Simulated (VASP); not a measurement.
# WS2 (R3m) in VASP: a series of runs

WS2 is run at these levels: r2SCAN, LDA; tasks: single point, relaxation of cell and atoms.

Program: VASP 6.6.1. These are calculated values, not measurements. Logs are shortened: lines on timing, memory, paths and dates and some standing lists are left out, and cuts for length are marked.

## (1) The cell of the first run

Symmetry: R3m, No. 160, trigonal system. Conventional cell: a = 3.224 Å, b = 3.224 Å, c = 19.896 Å, α = 90.00°, β = 90.00°, γ = 120.00°. Within 3.3 Å of W (site symmetry 3m) lie 6 S at 2.42 Å and 6 W at 3.22 Å. Within 3.3 Å of S (site symmetry 3m) lie 3 W at 2.42 Å and 7 S at 3.09 to 3.22 Å. Within 3.3 Å of S (site symmetry 3m) lie 3 W at 2.42 Å and 7 S at 3.09 to 3.22 Å.

## (2) Single point, r2SCAN

File POSCAR:

```
WS2
1.0
    1.6121977457      0.9308028025      6.6319433600
   -1.6121977457      0.9308028025      6.6319433600
    0.0000000000     -1.8616056049      6.6319433600
W S
1 2
Direct
    0.0006755117      0.0006755117      0.0006755117
    0.2563109189      0.2563109189      0.2563109189
    0.4117135694      0.4117135694      0.4117135694
```

File INCAR.step1:

```
SYSTEM = WS2
  PREC = Accurate
  ENCUT = 520
  ISMEAR = -1
  SIGMA = 0.02
  LREAL = .False.
  LASPH = .True.
  NELM = 100
  NBANDS = 20
  GGA = PE
  ALGO = Normal
  EDIFF = 1E-4
  LWAVE = .True.
  LCHARG = .False.
```

File INCAR.step2:

```
SYSTEM = WS2
  PREC = Accurate
  ENCUT = 520
  EDIFF = 1E-6
  ISMEAR = -1
  SIGMA = 0.02
  LREAL = .False.
  LASPH = .True.
  NELM = 100
  ALGO = Normal
  ISIF = 2
  LWAVE = .False.
  LCHARG = .False.
  METAGGA = R2SCAN
  LMIXTAU = .True.
  NBANDS = 20
  ISTART = 1
```

File KPOINTS:

```
Automatic mesh
0
Gamma
  10 10 10
  0 0 0
```

Potentials or basis: VASP PAW PBE potentials, release 64 (W_sv, S).

Launch:

```bash
cat potpaw_PBE.64/W_sv/POTCAR potpaw_PBE.64/S/POTCAR > POTCAR
cp INCAR.step1 INCAR
mpirun -np 1 vasp_std > vasp.out
cp INCAR.step2 INCAR
mpirun -np 1 vasp_std > vasp.out
```

OUTCAR:

```text
SYSTEM = WS2
   PREC = Accurate
   ENCUT = 520
   EDIFF = 1E-6
   ISMEAR = -1
   LREAL = .False.
   LASPH = .True.
   NELM = 100
   ISIF = 2
   METAGGA = R2SCAN
   ISTART = 1

 ion  position               nearest neighbor table
   1  0.001  0.001  0.001-   2 2.42   2 2.42   2 2.42   3 2.42   3 2.42   3 2.42
   2  0.256  0.256  0.256-   1 2.42   1 2.42   1 2.42
   3  0.412  0.412  0.412-   1 2.42   1 2.42   1 2.42

  LATTYP: Found a trigonal (rhomboedric) cell.
 ALAT       =     6.8882688797
 COS(alpha) =     0.8904414105

  Lattice vectors:

 A1 = (   1.6121977457,   0.9308028025,   6.6319433600)
 A2 = (  -1.6121977457,   0.9308028025,   6.6319433600)
 A3 = (   0.0000000000,  -1.8616056049,   6.6319433600)

Analysis of symmetry for initial positions (statically):
=====================================================================
 Subroutine PRICEL returns:
 Original cell was already a primitive cell.

 Routine SETGRP: Setting up the symmetry group for a
 trigonal (rhombohedral) supercell.

 Subroutine GETGRP returns: Found  6 space group operations
 (whereof  6 operations were pure point group operations)
 out of a pool of 12 trial point group operations.

The static configuration has the point symmetry C_3v.

Analysis of symmetry for dynamics (positions and initial velocities):
=====================================================================
 Subroutine PRICEL returns:
 Original cell was already a primitive cell.

 Routine SETGRP: Setting up the symmetry group for a
 trigonal (rhombohedral) supercell.

 Subroutine GETGRP returns: Found  6 space group operations
 (whereof  6 operations were pure point group operations)
 out of a pool of 12 trial point group operations.

The dynamic configuration has the point symmetry C_3v.

 Subroutine INISYM returns: Found  6 space group operations
 (whereof  6 operations are pure point group operations),
 and found     1 'primitive' translations

----------------------------------------------------------------------------------------

                                     Primitive cell

  volume of cell :      59.7129

  direct lattice vectors                    reciprocal lattice vectors
[... 83 lines left out ...]
   ISPIN  =      1    spin polarized calculation?
   LNONCOLLINEAR =      F non collinear calculations
   LSORBIT =      F    spin-orbit coupling
   LASPH  =      T    aspherical Exc in radial PAW
   ENCUT  =  520.0 eV  38.22 Ry    6.18 a.u.  12.81 12.81 12.81*2*pi/ulx,y,z
   NELM   =    100;   NELMIN=  2; NELMDL=  0     # of ELM steps
   EDIFF  = 0.1E-05   stopping-criterion for ELM
   LREAL  =      F    real-space projection
   EDIFFG = 0.1E-04   stopping-criterion for IOM
   NSW    =      0    number of steps for IOM
   IBRION =     -1    ionic relax: 0-MD 1-quasi-New 2-CG
   NFREE  =      0    steps in history (QN), initial steepest desc. (CG)
   ISIF   =      2    stress and relaxation
   ISYM   =      2    0-nonsym 1-usesym 2-fastsym
   POTIM  = 0.5000    time-step for ionic-motion
   TEBEG  =    0.0;   TEEND  =   0.0 temperature during run
   PSTRESS=    0.0 pullay stress
   NELECT =      26.0000    total number of electrons
   NUPDOWN=      -1.0000    fix difference up-down
   EMIN   =  10.00;   EMAX   =-10.00  energy-range for DOS
   EFERMI =   0.00;   METHOD = LEGACY
   ISMEAR =    -1;   SIGMA  =   0.02  broadening in eV -4-tet -1-fermi 0-gaus
   EFERMI_NEDOS =   21; number of points for ismear=-14 and -15
   IALGO  =     38    algorithm
   IMIX   =      4    mixing-type and parameters
     AMIX     =   0.40;   BMIX     =  1.00
     AMIX_MAG =   1.60;   BMIX_MAG =  1.00
  volume/ion in A,a.u.               =      19.90       134.32
  Fermi-wavevector in a.u.,A,eV,Ry     =   1.240823  2.344816 20.948106  1.539642
  Thomas-Fermi vector in A             =   2.375247
   LORBIT       =      0    0 simple, 1 ext, 2 COOP (PROOUT), +10 PAW based schemes
   METAGGA = R2SCAN    functional components
   LHFCALC =     F    Hartree Fock is set to
   AEXX    =    0.0000 exact exchange contribution
   IVDW    =     0    specifies the selected vdW correction
   LEPSILON=     F    determine dielectric tensor
   LRPA    =     F    only Hartree local field effects (RPA)
 non-spin polarized calculation
  energy-cutoff  :      520.00
  volume of cell :       59.71
 maximum number of plane-waves:      1632
 NGX is ok and might be reduce to    54
   NGX = 25   NGY = 25   NGZ = 25

 number of electron      26.0000001 magnetization

 Free energy of the ion-electron system (eV)
  ---------------------------------------------------
  ext. energy  EPLUGINS =         0.00000000
  ---------------------------------------------------
  free energy    TOTEN  =       -70.06392606 eV

  energy without entropy =      -70.06392606  energy(sigma->0) =      -70.06392606

 E-fermi :   6.4444     XC(G=0): -10.8597

 val. band max:        5.9081601840   @ k =   0.5000   0.5000   0.5000
 cond. band min:       7.2381665711   @ k =  -0.3000   0.3000   0.0000
 fundamental gap:      1.3300063871
 Fermi energy:         6.4443906242

 k-point     1 :       0.0000    0.0000    0.0000
  band No.  band energies     occupation
      1     -70.7084      2.00000
      2     -34.2636      2.00000
      3     -34.1557      2.00000
      4     -34.1557      2.00000
      5     -10.0953      2.00000
      6      -8.2263      2.00000
[... 541 lines left out ...]
     19      13.5829      0.00000
     20      14.6461      0.00000

 [... further k-points ...]

------------------------ aborting loop because EDIFF is reached ----------------------------------------

  FORCE on cell =-STRESS in cart. coord.  units (eV):
  Direction    XX          YY          ZZ          XY          YZ          ZX
  --------------------------------------------------------------------------------------
  -------------------------------------------------------------------------------------
  Total       -1.3161751     -1.3161751     -0.0798483      0.0000000     -0.0000000      0.0000000
  in kB      -35.3147560    -35.3147560     -2.1424376      0.0000000     -0.0000000      0.0000000
  external PRESSURE =     -24.2573165 kB  Pullay stress =       0.0000000 kB

 VOLUME and BASIS-vectors are now :
 -----------------------------------------------------------------------------
  energy-cutoff  :      520.00
  volume of cell :       59.71
      direct lattice vectors                 reciprocal lattice vectors
     1.612197746  0.930802803  6.631943360     0.310135653  0.179056903  0.050261788
    -1.612197746  0.930802803  6.631943360    -0.310135653  0.179056903  0.050261788
     0.000000000 -1.861605605  6.631943360     0.000000000 -0.358113805  0.050261788

 POSITION                                       TOTAL-FORCE (eV/Angst)
 -----------------------------------------------------------------------------------
      0.00000      0.00000      0.01344         0.000000     -0.000000     -0.000014
      0.00000      0.00000      5.09952         0.000000     -0.000000     -0.014057
      0.00000      0.00000      8.19138         0.000000      0.000000      0.014071
 -----------------------------------------------------------------------------------
    total drift:                               -0.000000     -0.000000     -0.000193

  FREE ENERGIE OF THE ION-ELECTRON SYSTEM (eV)
  ---------------------------------------------------
  free  energy   TOTEN  =       -70.0639260581 eV

  energy  without entropy=      -70.0639260581  energy(sigma->0) =      -70.06392606
```

OSZICAR.step1:

```text
N       E                     dE             d eps       ncg     rms          rms(c)
DAV:   1     0.198561104636E+03    0.19856E+03   -0.12982E+04  4640   0.128E+03
DAV:   2    -0.145028245704E+02   -0.21306E+03   -0.20635E+03  5396   0.337E+02
DAV:   3    -0.249369206335E+02   -0.10434E+02   -0.10331E+02  5904   0.703E+01
DAV:   4    -0.250951463894E+02   -0.15823E+00   -0.15810E+00  5692   0.941E+00
DAV:   5    -0.250982665012E+02   -0.31201E-02   -0.31200E-02  5844   0.137E+00    0.255E+01
DAV:   6    -0.238370637593E+02    0.12612E+01   -0.69947E+00  5076   0.175E+01    0.104E+01
DAV:   7    -0.237017258803E+02    0.13534E+00   -0.13397E+00  4952   0.661E+00    0.551E+00
DAV:   8    -0.236584597537E+02    0.43266E-01   -0.23568E-01  5440   0.327E+00    0.104E+00
DAV:   9    -0.236578589724E+02    0.60078E-03   -0.97845E-03  5868   0.702E-01    0.488E-01
DAV:  10    -0.236577680822E+02    0.90890E-04   -0.34670E-03  5576   0.396E-01    0.932E-02
DAV:  11    -0.236577309652E+02    0.37117E-04   -0.47484E-04  5176   0.140E-01
   1 F= -.23657731E+02 E0= -.23657731E+02  d E =-.639229E-15
```

It took 26 min on 1 thread of AMD EPYC 9R45 (Zen 5), shared host; peak memory 0.47 GiB.

Results:

```
Free energy            : -70.0639 eV
Pressure               : -2.4 GPa
Largest force          : 0.014 eV/Å
Band gap on the k mesh : 1.33 eV (least direct gap 2.12 eV)
```

Forces in eV/Å, atoms in the order of the input:
```
W    0.000  0.000  0.000
S    0.000  0.000 -0.014
S    0.000  0.000  0.014
```

Levels at points of the mesh, in eV from the valence-band top:
| k point | band 10 | band 11 | band 12 | band 13 | band 14 | band 15 | band 16 | band 17 |
| --- | --- | --- | --- | --- | --- | --- | --- | --- |
| (0.00, 0.00, 0.00) | -2.48 | -2.48 | -1.92 | -0.79 | 2.36 | 2.36 | 2.61 | 2.61 |
| (0.50, 0.00, 0.00) | -4.26 | -2.58 | -2.11 | -1.58 | 2.23 | 2.67 | 3.88 | 4.23 |
| (0.50, 0.50, 0.00) | -4.23 | -2.90 | -2.18 | -1.49 | 2.21 | 2.72 | 3.58 | 4.44 |
| (0.50, 0.50, 0.50) | -3.30 | -2.47 | -2.47 | 0.00 | 2.39 | 2.39 | 2.55 | 2.55 |

Caveat: the PAW data sets were made with another functional, which shifts forces and pressure a little; spin-orbit coupling is left out, which moves the levels of the heavy elements.

## (3) Single point, LDA

This run uses another cell than the first one, of 17.14 Å³/atom.

File INCAR:

```
  ALGO = Normal
  EDIFF = 1E-6
  ENCUT = 520
  GGA = CA
  ISIF = 2
  ISMEAR = -1
  LASPH = True
  LCHARG = True
  LELF = True
  LREAL = False
  LVHAR = True
  LWAVE = False
  NBANDS = 20
  NELM = 100
  PREC = Accurate
  SIGMA = 0.02
```

File KPOINTS:

```
k-points
0
Gamma
  8 8 8
```

File POSCAR:

```
WS2
1.0
    1.5650869737      0.9036033872      6.0581945416
   -1.5650869737      0.9036033872      6.0581945416
    0.0000000000     -1.8072067695      6.0581945424
W S
1 2
Direct
    0.0006587442      0.0006587442      0.0006587442
    0.2481802243      0.2481802243      0.2481802243
    0.4198610315      0.4198610315      0.4198610315
```

Potentials or basis: VASP PAW LDA potentials, release 64 (W_sv, S).

Launch:

```bash
cat potpaw_LDA.64/W_sv/POTCAR potpaw_LDA.64/S/POTCAR > POTCAR
mpirun -np 1 vasp_std > vasp.out
```

Wall time 2.1 min (1 thread of AMD EPYC 9R45 (Zen 5), shared host); peak memory 0.25 GiB.

Results (log left out):

* Free energy: -26.2586 eV
* Pressure: 0.4 GPa
* Largest force: 0.047 eV/Å
* Band gap on the k mesh: 1.04 eV (least direct gap 2.30 eV)

Forces on the atoms (eV/Å):
```
W    0.000  0.000  0.000
S    0.000  0.000 -0.047
S    0.000  0.000  0.047
```

Levels at points of the mesh, in eV from the valence-band top:
```tsv
k point	band 9	band 10	band 11	band 12	band 13	band 14	band 15	band 16	band 17	band 18
(0.00, 0.00, 0.00)	-3.62	-2.35	-2.35	-1.47	-1.43	2.20	2.20	2.55	2.55	4.77
(0.50, 0.00, 0.00)	-5.47	-4.28	-2.62	-1.81	-1.79	2.32	2.54	3.61	3.84	4.43
(0.50, 0.50, 0.00)	-5.12	-4.18	-3.32	-2.04	-1.61	2.27	2.72	3.15	4.45	4.97
(0.50, 0.50, 0.50)	-3.64	-3.64	-2.31	-2.31	0.00	2.30	2.30	2.39	2.39	4.96
```

Caveat: spin-orbit coupling is left out, which moves the levels of the heavy elements.

## (4) Relaxation of cell and atoms, LDA

This run uses another cell than the first one, of 17.74 Å³/atom.

File INCAR:

```
SYSTEM = WS2
PREC = Accurate
ENCUT = 600
EDIFF = 1E-7
ISMEAR = -1
SIGMA = 0.02
LREAL = .False.
LASPH = .True.
NELM = 100
ALGO = Normal
ISIF = 3
LWAVE = .False.
LCHARG = .False.
GGA = CA
IBRION = 2
NSW = 80
EDIFFG = -0.01
```

File KPOINTS:

```
Automatic mesh
0
Gamma
  8 8 8
  0 0 0
```

File POSCAR:

```
WS2
1.0
    1.5790000000      0.9116360800      6.1633333300
   -1.5790000000      0.9116360800      6.1633333300
    0.0000000000     -1.8232721500      6.1633333300
W S
1 2
Direct
    0.0000000000      0.0000000000      0.0000000000
    0.2497000000      0.2497000000      0.2497000000
    0.4190000000      0.4190000000      0.4190000000
```

Launch:

```bash
cat potpaw_LDA.64/W_sv/POTCAR potpaw_LDA.64/S/POTCAR > POTCAR
mpirun -np 1 vasp_std > vasp.out
```

Run time: 29 min. Hardware: 1 thread of AMD EPYC 9R45 (Zen 5), shared host; peak memory 0.32 GiB.

Results (log left out):

```yaml
Free_energy: -26.2599 eV
Relaxed_volume: 17.17 Å³/atom
Relaxed_cell: a = 6.325 Å, b = 6.325 Å, c = 6.325 Å, α = 28.67°, β = 28.67°, γ = 28.67°
Space_group_after_relaxing_to_0.1_Å: R3m (No. 160)
Energy_gained_by_relaxing: 5.9 meV/atom
Ionic_steps: 22
Pressure_after_relaxing: 0.0 GPa
Largest_force_after_relaxing: 0.007 eV/Å
Band_gap_on_the_k_mesh: 1.04 eV (least direct gap 2.30 eV)
```

Forces on the atoms (eV/Å):
```
W    0.000  0.000 -0.005
S    0.000  0.000  0.007
S    0.000  0.000 -0.002
```

Stress tensor (GPa, compression positive):
```
 0.03  0.00  0.00
 0.00  0.03  0.00
 0.00  0.00 -0.06
```

Step by step:
```tsv
step	energy change (eV)	largest force (eV/Å)	pressure (GPa)	volume (Å³)
1	0.0000	0.5877	-3.23	53.23
2	0.0444	1.4164	7.71	50.53
3	-0.0148	0.2206	0.14	52.30
4	-0.0148	0.2236	0.20	52.28
5	-0.0153	0.2329	-0.47	52.27
6	-0.0161	0.0856	-0.18	52.28
7	-0.0164	0.0270	-0.10	52.16
8	-0.0164	0.0275	-0.10	52.15
9	-0.0166	0.0427	0.11	52.05
10	-0.0167	0.0752	0.48	51.84
11	-0.0167	0.0745	0.48	51.83
12	-0.0168	0.0732	0.45	51.80
13	-0.0170	0.0710	0.44	51.72
14	-0.0173	0.0658	0.39	51.58
15	-0.0174	0.0744	0.32	51.30
16	-0.0174	0.0610	0.35	51.40
17	-0.0176	0.0284	0.11	51.47
18	-0.0176	0.0157	-0.02	51.50
19	-0.0176	0.0155	-0.03	51.50
20	-0.0176	0.0198	0.04	51.49
21	-0.0176	0.0150	0.00	51.50
22	-0.0176	0.0072	0.00	51.50
```

Final structure:
```
W S
1.0
     1.56621    0.90425    6.06068
    -1.56621    0.90425    6.06068
     0.00000   -1.80850    6.06068
W S
1 2
Direct
  0.00066 0.00066 0.00066
  0.24812 0.24812 0.24812
  0.41991 0.41991 0.41991
```

Levels at points of the mesh, in eV from the valence-band top:
```
           k point  band 11  band 12  band 13  band 14  band 15  band 16
(0.00, 0.00, 0.00)    -2.34    -1.46    -1.43     2.20     2.20     2.54
(0.50, 0.00, 0.00)    -2.62    -1.81    -1.78     2.32     2.53     3.61
(0.50, 0.50, 0.00)    -3.31    -2.03    -1.60     2.26     2.71     3.15
(0.50, 0.50, 0.50)    -2.30    -2.30     0.00     2.30     2.30     2.38
```

Caveat: spin-orbit coupling is left out, which moves the levels of the heavy elements. LDA usually gives volumes a few per cent too small.

## (5) Summary

| task | level | potentials or basis | cell | k mesh | cutoff (eV) | gap on the mesh (eV) | pressure (GPa) | largest force (eV/Å) |
| --- | --- | --- | --- | --- | --- | --- | --- | --- |
| single point | r2SCAN | VASP PAW PBE potentials, release 64 (W_sv, S) | a = 6.888 Å, angles 27.1°, 3 atoms, atomic positions A | 10 × 10 × 10 | 520 | 1.33 | -2.4 | 0.01 |
| single point | LDA | VASP PAW LDA potentials, release 64 (W_sv, S) | a = 6.322 Å, angles 28.7°, 3 atoms, atomic positions B | 8 × 8 × 8 | 520 | 1.04 | 0.4 | 0.05 |
| relaxation of cell and atoms | LDA | VASP PAW LDA potentials, release 64 (W_sv, S) | relaxed from a = 6.427 Å, angles 28.4°, 3 atoms, atomic positions C | 8 × 8 × 8 | 600 | 1.04 | 0.0 | 0.01 |

Alike in all rows: no spin polarisation; smearing fermi-dirac 0.02 eV.

Caveats: spin-orbit coupling is left out, which moves the levels of the heavy elements; the PAW data sets were made with another functional, which shifts forces and pressure a little (at least some runs).

Total energies depend on the potentials used, so only differences within one code and one set of settings carry meaning.
